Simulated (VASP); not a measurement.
# Ta (I4/mmm) in VASP: notebook, part 2 of 2

VASP 6.6.1.

**3. Single point, PBEsol (normal strain along x -0.0367, normal strain along z +0.0000)**

Contents of INCAR:

```
PREC = Accurate
ENCUT = 520
EDIFF = 1E-7
ISMEAR = 0
SIGMA = 0.15
LREAL = F
LASPH = T
NELM = 80
ALGO = Fast
ISIF = 2
LWAVE = F
LCHARG = T
GGA = PS
LELF = T
LVHAR = T
NBANDS = 12
```

Contents of KPOINTS:

```
regular mesh
0
Gamma
  20 20 20
```

Contents of POSCAR:

```
Ta
1.0
   -1.5800322441      1.6402286350      1.6402286350
    1.5800322441     -1.6402286350      1.6402286350
    1.5800322441      1.6402286350     -1.6402286350
Ta
1
Direct
    0.0000000000      0.0000000000      0.0000000000
```

Potentials or basis: VASP PAW PBE potentials, release 64 (Ta_pv).

Launch:

```sh
> cat potpaw_PBE.64/Ta_pv/POTCAR > POTCAR
> mpirun -np 1 vasp_std > vasp.out
```

OUTCAR:

```text
PREC = Accurate
   ENCUT = 520
   EDIFF = 1E-7
   ISMEAR = 0
   LREAL = F
   LASPH = T
   NELM = 80
   ISIF = 2
   GGA = PS

 ion  position               nearest neighbor table
   1  0.000  0.000  0.000-

  LATTYP: Found a body centered tetragonal cell.
 ALAT       =     3.2804572700
 C/A-ratio  =     0.9633000000

  Lattice vectors:

 A1 = (  -1.5800322441,   1.6402286350,  -1.6402286350)
 A2 = (  -1.5800322441,  -1.6402286350,   1.6402286350)
 A3 = (   1.5800322441,   1.6402286350,   1.6402286350)

Analysis of symmetry for initial positions (statically):
=====================================================================
 Subroutine PRICEL returns:
 Original cell was already a primitive cell.

 Routine SETGRP: Setting up the symmetry group for a
 body centered tetragonal supercell.

 Subroutine GETGRP returns: Found 16 space group operations
 (whereof 16 operations were pure point group operations)
 out of a pool of 16 trial point group operations.

The static configuration has the point symmetry D_4h.

Analysis of symmetry for dynamics (positions and initial velocities):
=====================================================================
 Subroutine PRICEL returns:
 Original cell was already a primitive cell.

 Routine SETGRP: Setting up the symmetry group for a
 body centered tetragonal supercell.

 Subroutine GETGRP returns: Found 16 space group operations
 (whereof 16 operations were pure point group operations)
 out of a pool of 16 trial point group operations.

The dynamic configuration has the point symmetry D_4h.

 Subroutine INISYM returns: Found 16 space group operations
 (whereof 16 operations are pure point group operations),
 and found     1 'primitive' translations

----------------------------------------------------------------------------------------

[... 116 lines left out ...]
   LHFCALC =     F    Hartree Fock is set to
   AEXX    =    0.0000 exact exchange contribution
   IVDW    =     0    specifies the selected vdW correction
   LEPSILON=     F    determine dielectric tensor
   LRPA    =     F    only Hartree local field effects (RPA)
 non-spin polarized calculation
 RMM-DIIS sequential band-by-band and
 Gauss-broadening in eV      SIGMA  =   0.15
  energy-cutoff  :      520.00
  volume of cell :       17.00
 maximum number of plane-waves:       482
 NGX is ok and might be reduce to    24

 number of electron      11.0000000 magnetization

 Free energy of the ion-electron system (eV)
  ---------------------------------------------------
  ext. energy  EPLUGINS =         0.00000000
  ---------------------------------------------------
  free energy    TOTEN  =       -12.53277034 eV

  energy without entropy =      -12.51843519  energy(sigma->0) =      -12.52560277

 E-fermi :   5.7868     XC(G=0): -13.0261

 val. band max:        5.7862074846   @ k =  -0.4500  -0.4500   0.2000
 cond. band min:       5.7876840776   @ k =   0.0500   0.3000   0.0500
 fundamental gap:      0.0014765931
 Fermi energy:         5.7868039371

 k-point     1 :       0.0000    0.0000    0.0000
  band No.  band energies     occupation
      1     -27.0025      2.00000
      2     -27.0025      2.00000
      3     -26.9918      2.00000
      4      -2.3526      2.00000
      5       6.1791      0.00022
      6       6.6978      0.00000
      7       6.6978      0.00000
      8       9.6119      0.00000
      9      10.3379      0.00000
     10      20.8862      0.00000
     11      20.8862      0.00000
     12      21.6064      0.00000
[... 331 lines left out ...]
 k-point    24 :       0.1000    0.1000   -0.0000
  band No.  band energies     occupation
      1     -27.4045      2.00000
      2     -27.0947      2.00000
      3     -27.0317      2.00000
      4      -1.0282      2.00000
      5       5.7148      1.50296
      6       6.0548      0.01151
      7       8.0355      0.00000
      8       8.8793      0.00000
      9      10.3136      0.00000
     10      20.6522      0.00000
     11      22.1183      0.00000
     12      23.0921      0.00000

 [... further k-points ...]

------------------------ aborting loop because EDIFF is reached ----------------------------------------

  FORCE on cell =-STRESS in cart. coord.  units (eV):
  Direction    XX          YY          ZZ          XY          YZ          ZX
  --------------------------------------------------------------------------------------
  -------------------------------------------------------------------------------------
  Total        1.3246655      0.7877589      0.7877589      0.0000000      0.0000000      0.0000000
  in kB      124.8194018     74.2282452     74.2282452      0.0000000      0.0000000      0.0000000
  external PRESSURE =      91.0919641 kB  Pullay stress =       0.0000000 kB

 VOLUME and BASIS-vectors are now :
 -----------------------------------------------------------------------------
  energy-cutoff  :      520.00
  volume of cell :       17.00
      direct lattice vectors                 reciprocal lattice vectors
    -1.580032244  1.640228635  1.640228635     0.000000000  0.304835551  0.304835551
     1.580032244 -1.640228635  1.640228635     0.316449238  0.000000000  0.304835551
     1.580032244  1.640228635 -1.640228635     0.316449238  0.304835551  0.000000000

 POSITION                                       TOTAL-FORCE (eV/Angst)
 -----------------------------------------------------------------------------------
      0.00000      0.00000      0.00000        -0.000000     -0.000000     -0.000000
 -----------------------------------------------------------------------------------
    total drift:                               -0.000000      0.000000     -0.000000

  FREE ENERGIE OF THE ION-ELECTRON SYSTEM (eV)
  ---------------------------------------------------
  free  energy   TOTEN  =       -12.5327703386 eV

  energy  without entropy=      -12.5184351920  energy(sigma->0) =      -12.52560277
```

OSZICAR:

```text
N       E                     dE             d eps       ncg     rms          rms(c)
DAV:   1     0.605787747522E+02    0.60579E+02   -0.61344E+03 15440   0.887E+02
DAV:   2    -0.119837987466E+02   -0.72563E+02   -0.70703E+02 17200   0.247E+02
DAV:   3    -0.129988692244E+02   -0.10151E+01   -0.10038E+01 18332   0.275E+01
DAV:   4    -0.130012692389E+02   -0.24000E-02   -0.23999E-02 16948   0.149E+00
DAV:   5    -0.130012759456E+02   -0.67067E-05   -0.67067E-05 18152   0.757E-02    0.153E+01
RMM:   6    -0.126464016832E+02    0.35487E+00   -0.23461E-01 16497   0.398E+00    0.758E+00
RMM:   7    -0.125336632635E+02    0.11274E+00   -0.25098E-01 17490   0.401E+00    0.327E-01
RMM:   8    -0.125327176103E+02    0.94565E-03   -0.97006E-03 18771   0.954E-01    0.293E-01
RMM:   9    -0.125327926520E+02   -0.75042E-04   -0.10835E-03 19400   0.316E-01    0.542E-02
RMM:  10    -0.125327708877E+02    0.21764E-04   -0.14541E-04 19154   0.119E-01    0.842E-03
RMM:  11    -0.125327699339E+02    0.95381E-06   -0.23746E-05 20113   0.456E-02    0.396E-03
RMM:  12    -0.125327702812E+02   -0.34734E-06   -0.35231E-06 19078   0.155E-02    0.445E-03
RMM:  13    -0.125327703386E+02   -0.57426E-07   -0.76487E-07 16738   0.684E-03
   1 F= -.12532770E+02 E0= -.12525603E+02  d E =-.143351E-01
```

It took 88 s on 1 thread of Intel Xeon Platinum 8559C (Emerald Rapids), shared host; peak memory 0.25 GiB.

Results:

```
Free energy            : -12.5328 eV
Pressure               : 9.1 GPa
Band gap on the k mesh : zero (an odd number of electrons rules out a gap without spin polarisation)
```

Levels at points of the mesh, in eV from the Fermi level:
```tsv
k point	band 3	band 4	band 5	band 6	band 7	band 8	band 9	band 10
(0.00, 0.00, 0.00)	-32.78	-8.14	0.39	0.91	0.91	3.83	4.55	15.10
(0.50, 0.00, 0.00)	-32.77	-4.66	-1.36	1.71	3.66	4.99	8.32	12.37
(0.00, 0.50, 0.00)	-32.81	-4.64	-1.89	2.01	4.23	5.48	8.42	12.19
(0.50, 0.50, 0.50)	-33.69	-4.22	-4.10	7.28	7.28	7.45	8.89	8.89
```

Caveat: the cell differs from its parent crystal (normal strain along x -0.0367, normal strain along z +0.0000); the stress differs along the axes, from 7 to 12 GPa; the PAW data sets were made with another functional, which shifts forces and pressure a little; spin-orbit coupling is left out, which moves the levels of the heavy elements.

**4. Single point, PBEsol (normal strain along x +0.0367, normal strain along z +0.0000)**

Contents of INCAR:

```
ALGO = Fast ; EDIFF = 1E-6
ENCUT = 520 ; GGA = PS
ISIF = 2 ; ISMEAR = 0
LASPH = True ; LCHARG = True
LELF = True ; LREAL = False
LVHAR = True ; LWAVE = False
NBANDS = 12 ; NELM = 100
PREC = Accurate ; SIGMA = 0.15
```

Contents of KPOINTS:

```
k-points
0
Gamma
  20 20 20
```

Contents of POSCAR:

```
Ta
1.0
   -1.7004250259      1.6402286350      1.6402286350
    1.7004250259     -1.6402286350      1.6402286350
    1.7004250259      1.6402286350     -1.6402286350
Ta
1
Direct
    0.0000000000      0.0000000000      0.0000000000
```

Potentials or basis: VASP PAW PBE potentials, release 64 (Ta_pv).

Launch:

```sh
> cat potpaw_PBE.64/Ta_pv/POTCAR > POTCAR
> mpirun -np 1 vasp_std > vasp.out
```

OUTCAR:

```text
EDIFF = 1E-6
   ENCUT = 520
   GGA = PS
   ISIF = 2
   ISMEAR = 0
   LASPH = True
   LREAL = False
   NELM = 100
   PREC = Accurate

 ion  position               nearest neighbor table
   1  0.000  0.000  0.000-

  LATTYP: Found a body centered tetragonal cell.
 ALAT       =     3.2804572700
 C/A-ratio  =     1.0367000000

  Lattice vectors:

 A1 = (  -1.7004250259,   1.6402286350,  -1.6402286350)
 A2 = (  -1.7004250259,  -1.6402286350,   1.6402286350)
 A3 = (   1.7004250259,   1.6402286350,   1.6402286350)
[... 540 lines left out ...]
     12      21.9834      0.00000

 [... further k-points ...]

------------------------ aborting loop because EDIFF is reached ----------------------------------------

  FORCE on cell =-STRESS in cart. coord.  units (eV):
  Direction    XX          YY          ZZ          XY          YZ          ZX
  --------------------------------------------------------------------------------------
  -------------------------------------------------------------------------------------
  Total       -1.0467941     -0.5953831     -0.5953831      0.0000000      0.0000000     -0.0000000
  in kB      -91.6527676    -52.1291734    -52.1291734      0.0000000      0.0000000     -0.0000000
  external PRESSURE =     -65.3037048 kB  Pullay stress =       0.0000000 kB

 VOLUME and BASIS-vectors are now :
 -----------------------------------------------------------------------------
  energy-cutoff  :      520.00
  volume of cell :       18.30
      direct lattice vectors                 reciprocal lattice vectors
    -1.700425026  1.640228635  1.640228635     0.000000000  0.304835551  0.304835551
     1.700425026 -1.640228635  1.640228635     0.294044132  0.000000000  0.304835551
     1.700425026  1.640228635 -1.640228635     0.294044132  0.304835551  0.000000000

 POSITION                                       TOTAL-FORCE (eV/Angst)
 -----------------------------------------------------------------------------------
      0.00000      0.00000      0.00000         0.000000     -0.000000     -0.000000
 -----------------------------------------------------------------------------------
    total drift:                               -0.000000      0.000000      0.000000

  FREE ENERGIE OF THE ION-ELECTRON SYSTEM (eV)
  ---------------------------------------------------
  free  energy   TOTEN  =       -12.5402813722 eV

  energy  without entropy=      -12.5252742324  energy(sigma->0) =      -12.53277780
```

OSZICAR:

```text
N       E                     dE             d eps       ncg     rms          rms(c)
DAV:   1     0.608372068994E+02    0.60837E+02   -0.60862E+03 15420   0.873E+02
DAV:   2    -0.120200441960E+02   -0.72857E+02   -0.71030E+02 17048   0.245E+02
DAV:   3    -0.130643973063E+02   -0.10444E+01   -0.10339E+01 18424   0.277E+01
DAV:   4    -0.130672277945E+02   -0.28305E-02   -0.28302E-02 17076   0.160E+00
DAV:   5    -0.130672374532E+02   -0.96587E-05   -0.96585E-05 18432   0.889E-02    0.134E+01
RMM:   6    -0.126609234257E+02    0.40631E+00   -0.27904E-01 16597   0.427E+00    0.643E+00
RMM:   7    -0.125410826424E+02    0.11984E+00   -0.27875E-01 17326   0.414E+00    0.337E-01
RMM:   8    -0.125402318446E+02    0.85080E-03   -0.11236E-02 18395   0.980E-01    0.294E-01
RMM:   9    -0.125403005360E+02   -0.68691E-04   -0.15491E-03 19128   0.347E-01    0.604E-02
RMM:  10    -0.125402779309E+02    0.22605E-04   -0.23111E-04 19093   0.132E-01    0.918E-03
RMM:  11    -0.125402806147E+02   -0.26838E-05   -0.47918E-05 19858   0.517E-02    0.517E-03
RMM:  12    -0.125402813722E+02   -0.75745E-06   -0.76429E-06 17589   0.178E-02
   1 F= -.12540281E+02 E0= -.12532778E+02  d E =-.150071E-01
```

Wall time 80 s (1 thread of Intel Xeon Platinum 8559C (Emerald Rapids), shared host); peak memory 0.25 GiB.

What came out:

```
Free energy            : -12.5403 eV
Pressure               : -6.5 GPa
Band gap on the k mesh : zero (an odd number of electrons rules out a gap without spin polarisation)
```

Stress tensor (GPa, compression positive):
```
-9.17  0.00  0.00
 0.00 -5.21  0.00
 0.00  0.00 -5.21
```

Caveat: the cell differs from its parent crystal (normal strain along x +0.0367, normal strain along z +0.0000); the cell stands under tension; the PAW data sets were made with another functional, which shifts forces and pressure a little; spin-orbit coupling is left out, which moves the levels of the heavy elements.

**5. The runs side by side**

```csv
cell,gap on the mesh (eV),pressure (GPa)
"a = 2.794 Å, angles 108.1, 108.1, 112.2°, 1 atom",none,12.6
"a = 2.807 Å, angles 111.5, 108.5, 108.5°, 1 atom",none,9.1
"a = 2.876 Å, angles 107.5, 110.5, 110.5°, 1 atom",none,-6.5
```

Alike in all rows: task single point; level PBEsol; potentials or basis VASP PAW PBE potentials, release 64 (Ta_pv); no spin polarisation; k mesh 20 × 20 × 20; cutoff (eV) 520; smearing gaussian 0.15 eV.

Caveats: the PAW data sets were made with another functional, which shifts forces and pressure a little; spin-orbit coupling is left out, which moves the levels of the heavy elements; the stress differs along the axes, from 10 to 17 GPa (at least some runs); the stress differs along the axes, from 7 to 12 GPa (at least some runs); the cell stands under tension (at least some runs).

Total energies depend on the potentials used, so only differences within one code and one set of settings carry meaning.
